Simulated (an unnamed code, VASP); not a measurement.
**Ge4H in VASP and in the unnamed code**

INCAR

```
PREC = Accurate ; ENCUT = 520
EDIFF = 1E-7 ; ISMEAR = 0
SIGMA = 0.1 ; LREAL = Auto
LASPH = True ; NELM = 60
ALGO = Normal ; ISIF = 2
LWAVE = False ; LCHARG = False
LDIPOL = True ; IDIPOL = 3
DIPOL = 0.5 0.5 0.419 ; GGA = PE
IVDW = 12 ; NBANDS = 130
KPAR = 2 ; NCORE = 2
```

Contents of KPOINTS:

```
regular mesh
0
Gamma
  3 3 1
```

Contents of POSCAR:

```
Ge4H
1.0
    8.0601468047      0.0000000000      0.0000000000
   -4.0300734024      6.9802918911      0.0000000000
    0.0000000000      0.0000000000     25.8962764424
Ge H
16 4
Direct
    0.6666666667      0.3333333333      0.3680065751
    0.6666666667      0.8333333333      0.3680065751
    0.1666666667      0.3333333333      0.3680065751
    0.1666666667      0.8333333333      0.3680065751
    0.5000000000      0.5000000000      0.3997731223
    0.5000000000      0.0000000000      0.3997731223
    0.0000000000      0.5000000000      0.3997731223
    0.0000000000      0.0000000000      0.3997731223
    0.0320834755      0.4671064043      0.4962437177
    0.0053320194     -0.0051842403      0.4953169985
    0.5046161624      0.4954656082      0.4952693725
    0.5330066677     -0.0319856820      0.4962464725
    0.8573234730      0.6421084493      0.5008973088
    0.8474041730      0.1526962513      0.5450362904
    0.3462918436      0.6538204336      0.5448694164
    0.3580148396      0.1427693530      0.5009200305
    0.6680582738      0.3319891066      0.3078262863
    0.6669167705      0.8335402325      0.3077842286
    0.1665076823      0.3331242520      0.3077832785
    0.1682244291      0.8318592606      0.3078271609
```

Input for the unnamed code:

```yaml
crystal:
  lattice:
    - [8.0601468047, 0.0, 0.0]
    - [-4.0300734024, 6.9802918911, 0.0]
    - [0.0, 0.0, 25.8962764424]
  atoms:
    - { symbol: Ge, position: [0.6666666667, 0.3333333333, 0.3680065751] }
    - { symbol: Ge, position: [0.6666666667, 0.8333333333, 0.3680065751] }
    - { symbol: Ge, position: [0.1666666667, 0.3333333333, 0.3680065751] }
    - { symbol: Ge, position: [0.1666666667, 0.8333333333, 0.3680065751] }
    - { symbol: Ge, position: [0.5, 0.5, 0.3997731223] }
    - { symbol: Ge, position: [0.5, 0.0, 0.3997731223] }
    - { symbol: Ge, position: [0.0, 0.5, 0.3997731223] }
    - { symbol: Ge, position: [0.0, 0.0, 0.3997731223] }
    - { symbol: Ge, position: [0.0320834755, 0.4671064043, 0.4962437177] }
    - { symbol: Ge, position: [0.0053320194, -0.0051842403, 0.4953169985] }
    - { symbol: Ge, position: [0.5046161624, 0.4954656082, 0.4952693725] }
    - { symbol: Ge, position: [0.5330066677, -0.031985682, 0.4962464725] }
    - { symbol: Ge, position: [0.857323473, 0.6421084493, 0.5008973088] }
    - { symbol: Ge, position: [0.847404173, 0.1526962513, 0.5450362904] }
    - { symbol: Ge, position: [0.3462918436, 0.6538204336, 0.5448694164] }
    - { symbol: Ge, position: [0.3580148396, 0.142769353, 0.5009200305] }
    - { symbol: H, position: [0.6680582738, 0.3319891066, 0.3078262863] }
    - { symbol: H, position: [0.6669167705, 0.8335402325, 0.3077842286] }
    - { symbol: H, position: [0.1665076823, 0.333124252, 0.3077832785] }
    - { symbol: H, position: [0.1682244291, 0.8318592606, 0.3078271609] }
basis:
  ecutwfc: 420
kpoints:
  mp_grid: { grid: [3, 3, 1] }
hamiltonian:
  xc: pbe
  dispersion: d3bj
scf:
  occupations: { method: gaussian, width: 0.1 }
output:
  forces: true
  eigenvalues: true
  write_density: true
  volumetric_format: npy
efield:
  axis: 3
  dipole_correction: true
  ramp_width: 0.04
```

Alike in both runs: task single point; functional PBE; dispersion D3(BJ); k mesh 3 × 3 × 1; occupations gaussian, width 0.1 eV; no spin polarisation.

|  | VASP | unnamed code |
| --- | --- | --- |
| version | VASP 6.6.1 | unnamed code |
| potentials or method | VASP PAW PBE potentials, release 64 (Ge_d, H) | scalar-relativistic, plane waves, PAW |
| plane-wave cutoff (eV) | 520 | 420 |
| valence electrons in the cell | 228 | 228 |

|  | VASP | unnamed code | unnamed code less VASP |
| --- | --- | --- | --- |
| gap on the k mesh at the Fermi level (eV) | 0.14 | 0.15 | +0.001 |
| least direct gap on the mesh (eV) | 0.14 | 0.15 | +0.001 |
| rms of the force components (eV/Å) | 0.060 | 0.061 | +0.0002 |

Atom by atom the forces differ by 0.009 eV/Å (rms over components).

Time and hardware:

- unnamed code: 38 s of wall time on 4 threads of an AMD EPYC 7R43 (Zen 3), started by `dft run input.yaml --threads 4 --pin off --max-ram 10240MiB --backend cpu --events-out ev --progress --plain --runs-dir out`.

Each time is that of a single run on a host shared with other jobs, which can slow it. A run may also have computed things that aren't shown. The unnamed code was a development build. These times show the scale of the cost.
